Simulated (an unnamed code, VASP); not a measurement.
# Two plane-wave programs on Ga4Sb3As

Contents of INCAR:

```
SYSTEM = Ga4Sb3As
PREC     = Accurate       ! precision mode
ENCUT    = 520            ! plane-wave cutoff, eV
EDIFF    = 1E-6           ! SCF threshold, eV
ISMEAR   = 0              ! smearing method
SIGMA    = 0.1            ! smearing width, eV
LREAL    = .False.        ! projectors in reciprocal space
LASPH    = .True.         ! aspherical terms in the spheres
NELM     = 100            ! most SCF steps
ALGO     = Normal         ! electronic algorithm
ISIF     = 2              ! what is computed and relaxed
LWAVE    = .False.        ! write WAVECAR
LCHARG   = .False.        ! write CHGCAR
GGA      = PE             ! functional
NBANDS   = 46             ! bands
```

File KPOINTS:

```
Automatic mesh
0
Gamma
  4 2 4
  0 0 0
```

POSCAR

```
Ga4Sb3As
1.0
    4.0533096200      0.0000000000      0.0000000000
    0.0000000000      8.1066192500      0.0000000000
    0.0000000000      0.0000000000      5.7322454400
Ga Sb As
4 3 1
Direct
    0.0000000000      0.7500000000      0.0000000000
    0.5000000000      0.5000000000      0.5000000000
    0.0000000000      0.2500000000      0.0000000000
    0.5000000000      0.0000000000      0.5000000000
    0.5000000000      0.7500000000      0.7500000000
    0.0000000000      0.5000000000      0.2500000000
    0.5000000000      0.2500000000      0.7500000000
    0.0000000000      0.0000000000      0.2500000000
```

Input for the unnamed code:

```yaml
crystal:
  lattice:
    - [4.05330962, 0.0, 0.0]
    - [0.0, 8.10661925, 0.0]
    - [0.0, 0.0, 5.73224544]
  atoms:
    - { symbol: Ga, position: [0.0, 0.75, 0.0] }
    - { symbol: Ga, position: [0.5, 0.5, 0.5] }
    - { symbol: Ga, position: [0.0, 0.25, 0.0] }
    - { symbol: Ga, position: [0.5, 0.0, 0.5] }
    - { symbol: Sb, position: [0.5, 0.75, 0.75] }
    - { symbol: Sb, position: [0.0, 0.5, 0.25] }
    - { symbol: Sb, position: [0.5, 0.25, 0.75] }
    - { symbol: As, position: [0.0, 0.0, 0.25] }
basis:
  ecutwfc: 420
kpoints:
  mp_grid: { grid: [4, 2, 4] }
hamiltonian:
  xc: pbe
scf:
  occupations: { method: gaussian, width: 0.1 }
  lower_state_search: "off"
output:
  forces: true
  stress: true
  eigenvalues: true
```

Alike in both runs: task single point; functional PBE; k mesh 4 × 2 × 4; occupations gaussian, width 0.1 eV; no spin polarisation.

|  | VASP | unnamed code |
| --- | --- | --- |
| version | VASP 6.6.1 | unnamed code |
| potentials or method | VASP PAW PBE potentials, release 64 (Ga_d, Sb, As) | scalar-relativistic, plane waves, PAW |
| plane-wave cutoff (eV) | 520 | 420 |
| valence electrons in the cell | 72 | 112 |

|  | VASP | unnamed code | unnamed code less VASP |
| --- | --- | --- | --- |
| gap on the k mesh at the Fermi level (eV) | 0.52 | 0.53 | +0.009 |
| least direct gap on the mesh (eV) | 0.78 | 0.79 | +0.008 |
| pressure (GPa) | 14.8 | 14.6 | -0.17 |
| traceless stress, the component that is largest in VASP (GPa) | -0.92 | -0.92 | +0.005 |
| rms of the force components (eV/Å) | 0.517 | 0.516 | -0.0011 |

Atom by atom the forces differ by 0.001 eV/Å (rms over components). With one functional, cell and mesh, what is left measures potentials, basis and numerics. VASP's potentials hold 72 valence electrons a cell and the unnamed code's 112, so a difference there can come from the potentials and not from the codes.

Neither program's run includes spin-orbit coupling.

Run times:

|  | unnamed code | VASP |
| --- | --- | --- |
| wall time | 10 s | not given |
| run on | 1 thread | 1 core |
| processor | Intel Xeon Platinum 8488C (Sapphire Rapids) | Intel Xeon 8259CL |
| launch command | `dft run input.yaml --threads 1 --pin off --max-ram 2560MiB --backend cpu --events-out ev --progress --plain --runs-dir out` | `mpirun -np 1 vasp_std > vasp.out` |

Each time is that of a single run on a shared host, so it is rough. A run may also have computed things that aren't shown. The unnamed code was a development build.
